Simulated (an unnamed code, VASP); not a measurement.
# Two plane-wave programs on SiNi2

File INCAR:

```
SYSTEM = SiNi2
PREC = Accurate
ENCUT = 520
EDIFF = 1E-6
ISMEAR = 0
SIGMA = 0.15
LREAL = .FALSE.
LASPH = .TRUE.
NELM = 80
ALGO = Fast
ISIF = 2
LWAVE = .FALSE.
LCHARG = .TRUE.
GGA = PS
LELF = .TRUE.
LVHAR = .TRUE.
NBANDS = 33
```

Contents of KPOINTS:

```
Automatic mesh
0
G
  12 12 10
  0 0 0
```

Contents of POSCAR:

```
SiNi2
1.0
    3.8684636248      0.0000000000      0.0000000000
   -1.9342318124      3.3501877727      0.0000000000
    0.0000000000      0.0000000000      4.9169852794
Si Ni
2 4
Direct
    0.3333333333      0.6666666667      0.7227947185
    0.6666666667      0.3333333333      0.2772052815
    0.0000000000      0.0000000000      0.0000000000
    0.0000000000      0.0000000000      0.5000000000
    0.3333333333      0.6666666667      0.2194935023
    0.6666666667      0.3333333333      0.7805064977
```

Input for the unnamed code:

```yaml
crystal:
  lattice:
    - [3.8684636248, 0.0, 0.0]
    - [-1.9342318124, 3.3501877727, 0.0]
    - [0.0, 0.0, 4.9169852794]
  atoms:
    - { symbol: Si, position: [0.3333333333, 0.6666666667, 0.7227947185] }
    - { symbol: Si, position: [0.6666666667, 0.3333333333, 0.2772052815] }
    - { symbol: Ni, position: [0.0, 0.0, 0.0] }
    - { symbol: Ni, position: [0.0, 0.0, 0.5] }
    - { symbol: Ni, position: [0.3333333333, 0.6666666667, 0.2194935023] }
    - { symbol: Ni, position: [0.6666666667, 0.3333333333, 0.7805064977] }
basis:
  ecutwfc: 420
kpoints:
  mp_grid: { grid: [12, 12, 10] }
hamiltonian:
  xc: pbesol
scf:
  occupations: { method: gaussian, width: 0.15 }
output:
  forces: true
  stress: true
  eigenvalues: true
```

Change from the starting cell: mode 4 (122.1 1/cm) frozen in, largest displacement -0.150 Å.

Alike in both runs: task single point; functional PBEsol; k mesh 12 × 12 × 10; occupations gaussian, width 0.15 eV; no spin polarisation.

|  | VASP | unnamed code |
| --- | --- | --- |
| version | VASP 6.6.1 | unnamed code |
| potentials or method | VASP PAW PBE potentials, release 64 (Si, Ni) | scalar-relativistic, plane waves, PAW |
| plane-wave cutoff (eV) | 520 | 420 |
| valence electrons in the cell | 48 | 80 |

```csv
,VASP,unnamed code,unnamed code less VASP
gap on the k mesh at the Fermi level (eV),none,none,-
pressure (GPa),-0.1,-0.3,-0.22
"traceless stress, the component that is largest in VASP (GPa)",-0.62,-0.50,+0.126
rms of the force components (eV/Å),0.166,0.171,+0.0054
```

VASP's potentials were made for PBE, not for PBEsol. Atom by atom the forces differ by 0.006 eV/Å (rms over components). A gap of «none» marks a metal or a gap that the smearing closes. With one functional, cell and mesh, what is left measures potentials, basis and numerics. VASP's potentials hold 48 valence electrons a cell and the unnamed code's 80, so a difference there can come from the potentials and not from the codes.

Cost of the runs:

|  | unnamed code | VASP |
| --- | --- | --- |
| wall time | 23 s | not given |
| run on | 2 threads | 1 core |
| processor | Intel Xeon at 2.5 GHz (Skylake/Cascade Lake) | AMD EPYC 9R45 (Zen 5) |
| launch command | `dft run input.yaml --threads 2 --pin off --max-ram 5120MiB --backend cpu --events-out ev --progress --plain --runs-dir out` | `mpirun -np 1 vasp_std > vasp.out` |

Each time is that of a single run on a host shared with other jobs, which can slow it. A run may also have computed things that aren't shown. The unnamed code was a development build.
